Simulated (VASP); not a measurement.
# CaB6 (Pm-3m) in VASP: further runs

Runs on CaB6. Level: r2SCAN. Tasks: single point, relaxation of cell and atoms.

Program: VASP 6.6.1. These are calculated values, not measurements. Logs are shortened: lines on timing, memory, paths and dates and some standing lists are left out, and cuts for length are marked.

### 1 The cell of the first run

It takes space group Pm-3m (No. 221, cubic). Conventional cell: a = 4.137 Å, b = 4.137 Å, c = 4.137 Å, α = 90.00°, β = 90.00°, γ = 90.00°. Ca (site symmetry m-3m) has 24 B at 3.04 Å and 6 Ca at 4.14 Å within 4.2 Å. B (site symmetry 4mm) has 5 B at 1.67 to 1.74 Å within 2.2 Å.

### 2 Single point, r2SCAN

The input, POSCAR:

```
CaB6
1.0
    4.1366795027      0.0000000000      0.0000000000
    0.0000000000      4.1366795027      0.0000000000
    0.0000000000      0.0000000000      4.1366795027
Ca B
1 6
Direct
    0.5000000000      0.5000000000      0.5000000000
    0.0000000000      0.0000000000      0.2980955818
    0.0000000000      0.0000000000      0.7019044182
    0.2980955818      0.0000000000      0.0000000000
    0.7019044182      0.0000000000      0.0000000000
    0.0000000000      0.2980955818      0.0000000000
    0.0000000000      0.7019044182      0.0000000000
```

The input, INCAR.step1:

```
SYSTEM = CaB6
ALGO = Normal
EDIFF = 1E-4
ENCUT = 520
GGA = PE
ISMEAR = 0
LASPH = .TRUE.
LCHARG = .FALSE.
LREAL = .FALSE.
LWAVE = .TRUE.
NBANDS = 23
NELM = 100
PREC = Accurate
SIGMA = 0.01
```

The input, INCAR.step2:

```
SYSTEM = CaB6
ALGO = Normal
EDIFF = 1E-7
ENCUT = 520
ISIF = 2
ISMEAR = 0
ISTART = 1
LASPH = .TRUE.
LCHARG = .FALSE.
LMIXTAU = .TRUE.
LREAL = .FALSE.
LWAVE = .FALSE.
METAGGA = R2SCAN
NBANDS = 23
NELM = 100
PREC = Accurate
SIGMA = 0.01
```

The input, KPOINTS:

```
k-points
0
G
  8 8 8
  0 0 0
```

Potentials or basis: VASP PAW PBE potentials, release 64 (Ca_sv, B).

Command:

```sh
> cat potpaw_PBE.64/Ca_sv/POTCAR potpaw_PBE.64/B/POTCAR > POTCAR
> cp INCAR.step1 INCAR
> mpirun -np 1 vasp_std > vasp.out
> cp INCAR.step2 INCAR
> mpirun -np 1 vasp_std > vasp.out
```

OUTCAR:

```text
SYSTEM = CaB6
   EDIFF = 1E-7
   ENCUT = 520
   ISIF = 2
   ISMEAR = 0
   ISTART = 1
   LASPH = .TRUE.
   LREAL = .FALSE.
   METAGGA = R2SCAN
   NELM = 100
   PREC = Accurate

 ion  position               nearest neighbor table
   1  0.500  0.500  0.500-
   2  0.000  0.000  0.298-   3 1.67   4 1.74   5 1.74   6 1.74   7 1.74
   3  0.000  0.000  0.702-   2 1.67   4 1.74   5 1.74   6 1.74   7 1.74
   4  0.298  0.000  0.000-   5 1.67   3 1.74   2 1.74   6 1.74   7 1.74
   5  0.702  0.000  0.000-   4 1.67   3 1.74   2 1.74   6 1.74   7 1.74
   6  0.000  0.298  0.000-   7 1.67   3 1.74   4 1.74   5 1.74   2 1.74
   7  0.000  0.702  0.000-   6 1.67   3 1.74   4 1.74   5 1.74   2 1.74

  LATTYP: Found a simple cubic cell.
 ALAT       =     4.1366795027

  Lattice vectors:

 A1 = (   4.1366795027,   0.0000000000,   0.0000000000)
 A2 = (   0.0000000000,   4.1366795027,   0.0000000000)
 A3 = (   0.0000000000,   0.0000000000,   4.1366795027)

Analysis of symmetry for initial positions (statically):
=====================================================================
 Subroutine PRICEL returns:
 Original cell was already a primitive cell.

 Routine SETGRP: Setting up the symmetry group for a
 simple cubic supercell.

 Subroutine GETGRP returns: Found 48 space group operations
 (whereof 48 operations were pure point group operations)
 out of a pool of 48 trial point group operations.

The static configuration has the point symmetry O_h .

Analysis of symmetry for dynamics (positions and initial velocities):
=====================================================================
 Subroutine PRICEL returns:
 Original cell was already a primitive cell.

 Routine SETGRP: Setting up the symmetry group for a
 simple cubic supercell.

 Subroutine GETGRP returns: Found 48 space group operations
 (whereof 48 operations were pure point group operations)
 out of a pool of 48 trial point group operations.

The dynamic configuration has the point symmetry O_h .

 Subroutine INISYM returns: Found 48 space group operations
 (whereof 48 operations are pure point group operations),
 and found     1 'primitive' translations

----------------------------------------------------------------------------------------

                                     Primitive cell

  volume of cell :      70.7873

  direct lattice vectors                    reciprocal lattice vectors
     4.136679503  0.000000000  0.000000000     0.241739782  0.000000000  0.000000000
     0.000000000  4.136679503  0.000000000     0.000000000  0.241739782  0.000000000
     0.000000000  0.000000000  4.136679503     0.000000000  0.000000000  0.241739782

  length of vectors
     4.136679503  4.136679503  4.136679503     0.241739782  0.241739782  0.241739782

  position of ions in fractional coordinates (direct lattice)
     0.500000000  0.500000000  0.500000000
     0.000000000  0.000000000  0.298095582
     0.000000000  0.000000000  0.701904418
     0.298095582  0.000000000  0.000000000
     0.701904418  0.000000000  0.000000000
     0.000000000  0.298095582  0.000000000
     0.000000000  0.701904418  0.000000000

  ion indices of the primitive-cell ions
   primitive index   ion index
                 1           1
                 2           2
                 3           3
                 4           4
                 5           5
                 6           6
                 7           7

----------------------------------------------------------------------------------------

 KPOINTS: k-points

Automatic generation of k-mesh.
 Grid dimensions read from file:
 generate k-points for:    8    8    8

 Generating k-lattice:

  Cartesian coordinates                     Fractional coordinates (reciprocal lattice)
     0.030217473  0.000000000  0.000000000     0.125000000  0.000000000  0.000000000
     0.000000000  0.030217473  0.000000000     0.000000000  0.125000000  0.000000000
     0.000000000  0.000000000  0.030217473     0.000000000  0.000000000  0.125000000

  Length of vectors
     0.030217473  0.030217473  0.030217473

  Shift w.r.t. Gamma in fractional coordinates (k-lattice)
     0.000000000  0.000000000  0.000000000

 Subroutine IBZKPT returns following result:
 ===========================================

 Found     35 irreducible k-points:

 Following reciprocal coordinates:
            Coordinates               Weight
  0.000000  0.000000  0.000000      1.000000
  0.125000  0.000000  0.000000      6.000000
  0.250000  0.000000  0.000000      6.000000
  0.375000  0.000000  0.000000      6.000000
  0.500000  0.000000  0.000000      3.000000
  0.125000  0.125000  0.000000     12.000000
[... 16 lines left out ...]
  0.375000  0.375000  0.125000     24.000000
  0.500000  0.375000  0.125000     24.000000
 [... further k-points ...]
   k-points           NKPTS =     35   k-points in BZ     NKDIM =     35   number of bands    NBANDS=     23
   number of dos      NEDOS =    301   number of ions     NIONS =      7
   total plane-waves  NPLWV =  32768
   dimension x,y,z NGX =    32 NGY =   32 NGZ =   32
   dimension x,y,z NGXF=    64 NGYF=   64 NGZF=   64
   ions per type =               1   6
   NGX,Y,Z   is equivalent  to a cutoff of  12.86, 12.86, 12.86 a.u.
   NGXF,Y,Z  is equivalent  to a cutoff of  25.72, 25.72, 25.72 a.u.
 SYSTEM =  CaB6
   PREC   = accura    normal or accurate (medium, high low for compatibility)
   ISTART =      1    job   : 0-new  1-cont  2-samecut
   ICHARG =      0    charge: 1-file 2-atom 10-const
   ISPIN  =      1    spin polarized calculation?
   LNONCOLLINEAR =      F non collinear calculations
   LSORBIT =      F    spin-orbit coupling
   LASPH  =      T    aspherical Exc in radial PAW
   ENCUT  =  520.0 eV  38.22 Ry    6.18 a.u.   7.69  7.69  7.69*2*pi/ulx,y,z
   NELM   =    100;   NELMIN=  2; NELMDL=  0     # of ELM steps
   EDIFF  = 0.1E-06   stopping-criterion for ELM
   LREAL  =      F    real-space projection
   EDIFFG = 0.1E-05   stopping-criterion for IOM
   NSW    =      0    number of steps for IOM
   IBRION =     -1    ionic relax: 0-MD 1-quasi-New 2-CG
   NFREE  =      0    steps in history (QN), initial steepest desc. (CG)
   ISIF   =      2    stress and relaxation
   ISYM   =      2    0-nonsym 1-usesym 2-fastsym
   POTIM  = 0.5000    time-step for ionic-motion
   TEBEG  =    0.0;   TEEND  =   0.0 temperature during run
   PSTRESS=    0.0 pullay stress
   NELECT =      28.0000    total number of electrons
   NUPDOWN=      -1.0000    fix difference up-down
   EMIN   =  10.00;   EMAX   =-10.00  energy-range for DOS
   EFERMI =   0.00;   METHOD = LEGACY
   ISMEAR =     0;   SIGMA  =   0.01  broadening in eV -4-tet -1-fermi 0-gaus
   EFERMI_NEDOS =   21; number of points for ismear=-14 and -15
   IALGO  =     38    algorithm
   IMIX   =      4    mixing-type and parameters
     AMIX     =   0.40;   BMIX     =  1.00
     AMIX_MAG =   1.60;   BMIX_MAG =  1.00
  volume/ion in A,a.u.               =      10.11        68.24
  Fermi-wavevector in a.u.,A,eV,Ry     =   1.201736  2.270951 19.649108  1.444169
  Thomas-Fermi vector in A             =   2.337536
   LORBIT       =      0    0 simple, 1 ext, 2 COOP (PROOUT), +10 PAW based schemes
   METAGGA = R2SCAN    functional components
   LHFCALC =     F    Hartree Fock is set to
   AEXX    =    0.0000 exact exchange contribution
   IVDW    =     0    specifies the selected vdW correction
   LEPSILON=     F    determine dielectric tensor
   LRPA    =     F    only Hartree local field effects (RPA)
 non-spin polarized calculation
 Gauss-broadening in eV      SIGMA  =   0.01
  energy-cutoff  :      520.00
  volume of cell :       70.79
 maximum number of plane-waves:      1935
 NGX is ok and might be reduce to    32

 number of electron      28.0000006 magnetization

 Free energy of the ion-electron system (eV)
  ---------------------------------------------------
  ext. energy  EPLUGINS =         0.00000000
  ---------------------------------------------------
  free energy    TOTEN  =       -54.42915828 eV

  energy without entropy =      -54.42915828  energy(sigma->0) =      -54.42915828

 E-fermi :   4.7516     XC(G=0): -11.2512

 val. band max:        4.7174527178   @ k =   0.3750   0.0000   0.0000
 cond. band min:       4.7843746245   @ k =   0.5000   0.0000   0.0000
 fundamental gap:      0.0669219066
 Fermi energy:         4.7516211610

 k-point     1 :       0.0000    0.0000    0.0000
  band No.  band energies     occupation
      1     -38.2226      2.00000
      2     -18.3292      2.00000
      3     -18.3292      2.00000
      4     -18.3292      2.00000
      5     -10.7322      2.00000
      6      -2.5875      2.00000
[... 15 lines left out ...]
     22       9.8691      0.00000
     23      11.2834      0.00000

 k-point     2 :       0.1250    0.0000    0.0000
  band No.  band energies     occupation
      1     -38.2222      2.00000
      2     -18.3381      2.00000
      3     -18.3281      2.00000
      4     -18.3281      2.00000
      5     -10.6773      2.00000
      6      -3.4655      2.00000
[... 15 lines left out ...]
     22       9.7236      0.00000
     23      10.6754      0.00000

 k-point     3 :       0.2500    0.0000    0.0000
  band No.  band energies     occupation
      1     -38.2214      2.00000
      2     -18.3597      2.00000
      3     -18.3256      2.00000
      4     -18.3256      2.00000
      5     -10.5358      2.00000
      6      -4.4590      2.00000
[... 15 lines left out ...]
     22      10.1288      0.00000
     23      10.5323      0.00000

 k-point     4 :       0.3750    0.0000    0.0000
  band No.  band energies     occupation
      1     -38.2206      2.00000
      2     -18.3810      2.00000
      3     -18.3231      2.00000
      4     -18.3231      2.00000
      5     -10.3783      2.00000
      6      -5.1571      2.00000
[... 15 lines left out ...]
     22      11.2008      0.00000
     23      11.2887      0.00000

 k-point     5 :       0.5000    0.0000    0.0000
  band No.  band energies     occupation
      1     -38.2202      2.00000
      2     -18.3898      2.00000
      3     -18.3220      2.00000
      4     -18.3220      2.00000
      5     -10.3071      2.00000
      6      -5.4113      2.00000
[... 15 lines left out ...]
     22      11.7246      0.00000
     23      11.7246      0.00000

 k-point     6 :       0.1250    0.1250    0.0000
  band No.  band energies     occupation
      1     -38.2219      2.00000
      2     -18.3379      2.00000
      3     -18.3359      2.00000
      4     -18.3271      2.00000
      5     -10.6251      2.00000
      6      -3.5789      2.00000
[... 15 lines left out ...]
     22      10.1055      0.00000
     23      10.8577      0.00000

 k-point     7 :       0.2500    0.1250    0.0000
  band No.  band energies     occupation
      1     -38.2211      2.00000
      2     -18.3582      2.00000
      3     -18.3340      2.00000
      4     -18.3246      2.00000
      5     -10.4905      2.00000
      6      -4.4012      2.00000
[... 353 lines left out ...]
     22      11.3756      0.00000
     23      11.8015      0.00000

 k-point    21 :       0.3750    0.2500    0.1250
  band No.  band energies     occupation
      1     -38.2191      2.00000
      2     -18.3729      2.00000
      3     -18.3492      2.00000
      4     -18.3274      2.00000
      5     -10.2089      2.00000
      6      -4.8101      2.00000
[... 15 lines left out ...]
     22      11.5189      0.00000
     23      12.0025      0.00000

 k-point    22 :       0.5000    0.2500    0.1250
  band No.  band energies     occupation
      1     -38.2188      2.00000
      2     -18.3810      2.00000
      3     -18.3478      2.00000
      4     -18.3263      2.00000
      5     -10.1535      2.00000
      6      -5.0395      2.00000
[... 15 lines left out ...]
     22      11.4983      0.00000
     23      12.1946      0.00000

 k-point    23 :       0.3750    0.3750    0.1250
  band No.  band energies     occupation
      1     -38.2183      2.00000
      2     -18.3693      2.00000
      3     -18.3675      2.00000
      4     -18.3249      2.00000
      5     -10.1052      2.00000
      6      -4.6341      2.00000
[... 15 lines left out ...]
     22      12.4034      0.00000
     23      12.6800      0.00000

 k-point    24 :       0.5000    0.3750    0.1250
  band No.  band energies     occupation
      1     -38.2180      2.00000
      2     -18.3762      2.00000
      3     -18.3665      2.00000
      4     -18.3238      2.00000
      5     -10.0593      2.00000
      6      -4.7960      2.00000
[... 15 lines left out ...]
     22      12.2967      0.00000
     23      12.9823      0.00000

 [... further k-points ...]

------------------------ aborting loop because EDIFF is reached ----------------------------------------

  FORCE on cell =-STRESS in cart. coord.  units (eV):
  Direction    XX          YY          ZZ          XY          YZ          ZX
  --------------------------------------------------------------------------------------
  -------------------------------------------------------------------------------------
  Total        0.1267500      0.1267500      0.1267500     -0.0000000     -0.0000000     -0.0000000
  in kB        2.8688165      2.8688165      2.8688165     -0.0000000     -0.0000000     -0.0000000
  external PRESSURE =       2.8688165 kB  Pullay stress =       0.0000000 kB

 VOLUME and BASIS-vectors are now :
 -----------------------------------------------------------------------------
  energy-cutoff  :      520.00
  volume of cell :       70.79
      direct lattice vectors                 reciprocal lattice vectors
     4.136679503  0.000000000  0.000000000     0.241739782  0.000000000  0.000000000
     0.000000000  4.136679503  0.000000000     0.000000000  0.241739782  0.000000000
     0.000000000  0.000000000  4.136679503     0.000000000  0.000000000  0.241739782

 POSITION                                       TOTAL-FORCE (eV/Angst)
 -----------------------------------------------------------------------------------
      2.06834      2.06834      2.06834         0.000000      0.000000      0.000000
      0.00000      0.00000      1.23313         0.000000      0.000000      0.025475
      0.00000      0.00000      2.90355        -0.000000     -0.000000     -0.025475
      1.23313      0.00000      0.00000         0.025475      0.000000      0.000000
      2.90355      0.00000      0.00000        -0.025475     -0.000000      0.000000
      0.00000      1.23313      0.00000         0.000000      0.025475      0.000000
      0.00000      2.90355      0.00000        -0.000000     -0.025475      0.000000
 -----------------------------------------------------------------------------------
    total drift:                                0.000000      0.000000      0.000000

  FREE ENERGIE OF THE ION-ELECTRON SYSTEM (eV)
  ---------------------------------------------------
  free  energy   TOTEN  =       -54.4291582809 eV

  energy  without entropy=      -54.4291582794  energy(sigma->0) =      -54.42915828
```

Run time: 2.5 min. Hardware: 1 thread of Intel Xeon 6975P-C (Granite Rapids), shared host; peak memory 0.21 GiB.

What came out:

* Free energy: -54.4292 eV
* Pressure: 0.3 GPa
* Largest force: 0.025 eV/Å
* Band gap on the k mesh: 0.07 eV

Forces in eV/Å, atoms in the order of the input:
```
Ca   0.000  0.000  0.000
B    0.000  0.000  0.025
B    0.000  0.000 -0.025
B    0.025  0.000  0.000
B   -0.025  0.000  0.000
B    0.000  0.025  0.000
B    0.000 -0.025  0.000
```

Caveat: the PAW data sets were made with another functional, which shifts forces and pressure a little. A k mesh can miss the band edges.

### 3 Relaxation of cell and atoms, r2SCAN

This run uses another cell than the first one, of 10.19 Å³/atom.

The input, POSCAR:

```
CaB6
1.0
    4.1477324288      0.0000000000      0.0000000000
    0.0000000000      4.1477324288      0.0000000000
    0.0000000000      0.0000000000      4.1477324288
Ca B
1 6
Direct
    0.5000000000      0.5000000000      0.5000000000
    0.0000000000      0.0000000000      0.2982058713
    0.0000000000      0.0000000000      0.7017941287
    0.2982058713      0.0000000000      0.0000000000
    0.7017941287      0.0000000000      0.0000000000
    0.0000000000      0.2982058713      0.0000000000
    0.0000000000      0.7017941287      0.0000000000
```

The input, INCAR.step1:

```
SYSTEM = CaB6
PREC     = Accurate       ! precision mode
ENCUT    = 600            ! plane-wave cutoff, eV
ISMEAR   = 0              ! smearing method
SIGMA    = 0.01           ! smearing width, eV
LREAL    = .FALSE.        ! projectors in reciprocal space
LASPH    = .TRUE.         ! aspherical terms in the spheres
NELM     = 100            ! most SCF steps
GGA      = PE             ! functional
ALGO     = Normal         ! electronic algorithm
EDIFF    = 1E-4           ! SCF threshold, eV
LWAVE    = .TRUE.         ! write WAVECAR
LCHARG   = .FALSE.        ! write CHGCAR
```

The input, INCAR.step2:

```
SYSTEM = CaB6
PREC     = Accurate       ! precision mode
ENCUT    = 600            ! plane-wave cutoff, eV
EDIFF    = 1E-7           ! SCF threshold, eV
ISMEAR   = 0              ! smearing method
SIGMA    = 0.01           ! smearing width, eV
LREAL    = .FALSE.        ! projectors in reciprocal space
LASPH    = .TRUE.         ! aspherical terms in the spheres
NELM     = 100            ! most SCF steps
ALGO     = Normal         ! electronic algorithm
ISIF     = 3              ! what is computed and relaxed
LWAVE    = .FALSE.        ! write WAVECAR
LCHARG   = .FALSE.        ! write CHGCAR
METAGGA  = R2SCAN         ! meta-GGA
LMIXTAU  = .TRUE.       
IBRION   = 2              ! ionic algorithm
NSW      = 70             ! ionic steps
EDIFFG   = -0.005         ! ionic threshold
ISTART   = 1
```

The input, KPOINTS:

```
regular mesh
0
G
  8 8 8
  0 0 0
```

Potentials or basis: VASP PAW PBE potentials, release 64 (Ca_sv, B).

Command:

```sh
> cat potpaw_PBE.64/Ca_sv/POTCAR potpaw_PBE.64/B/POTCAR > POTCAR
> cp INCAR.step1 INCAR
> mpirun -np 1 vasp_std > vasp.out
> cp INCAR.step2 INCAR
> mpirun -np 1 vasp_std > vasp.out
```

Run time: 11 min. Hardware: 1 thread of Intel Xeon 6975P-C (Granite Rapids), shared host; peak memory 0.26 GiB.

Results (log left out):

- Free energy: -54.4376 eV
- Relaxed volume: 10.13 Å³/atom
- Relaxed cell: a = 4.139 Å, b = 4.139 Å, c = 4.139 Å, α = 90.00°, β = 90.00°, γ = 90.00°
- Space group after relaxing (to 0.1 Å): Pm-3m (No. 221)
- Energy gained by relaxing: 0.2 meV/atom
- Ionic steps: 5
- Pressure after relaxing: 0.0 GPa
- Band gap on the k mesh: 0.07 eV

The path:
```csv
step,energy change (eV),largest force (eV/Å),pressure (GPa),volume (Å³)
1,0.0000,0.0448,-1.03,71.36
2,-0.0002,0.1492,0.65,70.68
3,-0.0013,0.0551,-0.16,71.01
4,-0.0012,0.0629,0.20,70.78
5,-0.0015,0.0003,0.00,70.90
```

Final structure:
```cif
data_structure
_symmetry_space_group_name_H-M 'P 1'
_symmetry_Int_Tables_number 1
_cell_length_a 4.1389
_cell_length_b 4.1389
_cell_length_c 4.1389
_cell_angle_alpha 90.000
_cell_angle_beta 90.000
_cell_angle_gamma 90.000
_cell_volume 70.90
loop_
_atom_site_label
_atom_site_type_symbol
_atom_site_fract_x
_atom_site_fract_y
_atom_site_fract_z
_atom_site_occupancy
Ca1 Ca 0.50000 0.50000 0.50000 1
B1 B 0.00000 0.00000 0.29816 1
B2 B 0.00000 0.00000 0.70184 1
B3 B 0.29816 0.00000 0.00000 1
B4 B 0.70184 0.00000 0.00000 1
B5 B 0.00000 0.29816 0.00000 1
B6 B 0.00000 0.70184 0.00000 1
```

Levels at points of the mesh, in eV from the valence-band top:
| k point | band 10 | band 11 | band 12 | band 13 | band 14 | band 15 | band 16 | band 17 | band 18 |
| --- | --- | --- | --- | --- | --- | --- | --- | --- | --- |
| (0.00, 0.00, 0.00) | -5.74 | -5.74 | -0.33 | -0.33 | -0.33 | 2.98 | 2.98 | 2.98 | 3.68 |
| (0.50, 0.00, 0.00) | -5.35 | -2.55 | -2.55 | -1.90 | 0.00 | 0.07 | 3.46 | 3.46 | 4.15 |
| (0.50, 0.50, 0.00) | -5.21 | -2.86 | -2.86 | -1.57 | -1.57 | 3.29 | 3.29 | 4.40 | 4.68 |
| (0.50, 0.50, 0.50) | -4.63 | -4.63 | -1.14 | -1.14 | -1.14 | 4.80 | 5.09 | 5.09 | 5.22 |

Caveat: the PAW data sets were made with another functional, which shifts forces and pressure a little. A k mesh can miss the band edges.
